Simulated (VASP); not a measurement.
A run of VASP 6.6.1:

File INCAR:

```
ALGO = Normal
EDIFF = 1E-8
ENCUT = 520
GGA = PS
ISIF = 2
ISMEAR = -1
LASPH = True
LCHARG = False
LEFG = True
LREAL = False
LWAVE = False
NBANDS = 20
NELM = 80
PREC = Accurate
SIGMA = 0.05
```

File KPOINTS:

```
k-points
0
Gamma
  11 11 7
```

File POSCAR:

```
TaW
1.0
    1.6141287900     -2.3070255000      0.0000000000
    1.6141287900      2.3070255000      0.0000000000
    0.0000000000      0.0000000000      4.5213984100
Ta W
1 1
Direct
   -0.0150000000     -0.0150000000     -0.0150000000
    0.5150000000      0.5150000000      0.5150000000
```

Potentials or basis: VASP PAW PBE potentials, release 64 (Ta_pv, W_sv).

Command:

```bash
$ cat potpaw_PBE.64/Ta_pv/POTCAR potpaw_PBE.64/W_sv/POTCAR > POTCAR
$ mpirun -np 1 vasp_std > vasp.out
```

Hardware: 1 thread of AMD EPYC 7R13 Processor (Zen 3), with other jobs on the host.

Problem. Estimate the wall time of this run.

Solution. It took 2.8 min on 1 thread of AMD EPYC 7R13 Processor (Zen 3), with other jobs on the host, peak memory 0.25 GiB. Counts: scf iterations 15, k points 234.
